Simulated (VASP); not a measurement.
Here is a VASP 6.6.1 calculation.

Contents of INCAR:

```
ALGO = Normal
EDIFF = 1E-6
ENCUT = 600
GGA = PE
GGA_COMPAT = False
ISIF = 2
ISMEAR = 1
LASPH = True
LCHARG = True
LDAU = True
LDAUJ = 0 0 0
LDAUL = 2 -1 -1
LDAUPRINT = 1
LDAUTYPE = 2
LDAUU = 2.8 0 0
LELF = True
LMAXMIX = 4
LREAL = False
LVHAR = True
LWAVE = False
NBANDS = 30
NELM = 200
PREC = Accurate
SIGMA = 0.18
```

The input KPOINTS:

```
k-points
0
Gamma
  3 3 1
```

The input POSCAR:

```
YCu2S2
1.0
    3.9274043162      0.0000000000      0.0000000000
   -1.9637021581      3.4012319087      0.0000000000
    0.0000000000      0.0000000000      6.4141120000
Y Cu S
1 2 2
Direct
    0.0000000000      0.0000000000      0.0000000000
    0.6666666667      0.3333333333      0.6583610000
    0.3333333333      0.6666666667      0.3416390000
    0.6666666667      0.3333333333      0.2673940000
    0.3333333333      0.6666666667      0.7326060000
```

Potentials or basis: VASP PAW PBE potentials, release 64 (Y_sv, Cu, S).

Command:

```sh
$ cat potpaw_PBE.64/Y_sv/POTCAR potpaw_PBE.64/Cu/POTCAR potpaw_PBE.64/S/POTCAR > POTCAR
$ mpirun -np 1 vasp_std > vasp.out
```

What does it give for the largest force?

0.244 eV/Å.

Predict the band gap on the k mesh.

zero (an odd number of electrons rules out a gap without spin polarisation).

What does it give for the pressure?

4.4 GPa.

Stress tensor (GPa, compression positive):
```
 8.79  0.00  0.00
 0.00  8.79  0.00
 0.00  0.00 -4.34
```

Caveat: the k points lie up to 0.98 Å⁻¹ apart, too coarse for converged energies and pressures of a metal; U without spin polarisation on a metal has little footing.

Timing: the PBE+U single point behind this (5 atoms in its input) needed 55 s (wall time) on one MPI rank of Intel Xeon 8259CL. The host was shared, so the time is rough.
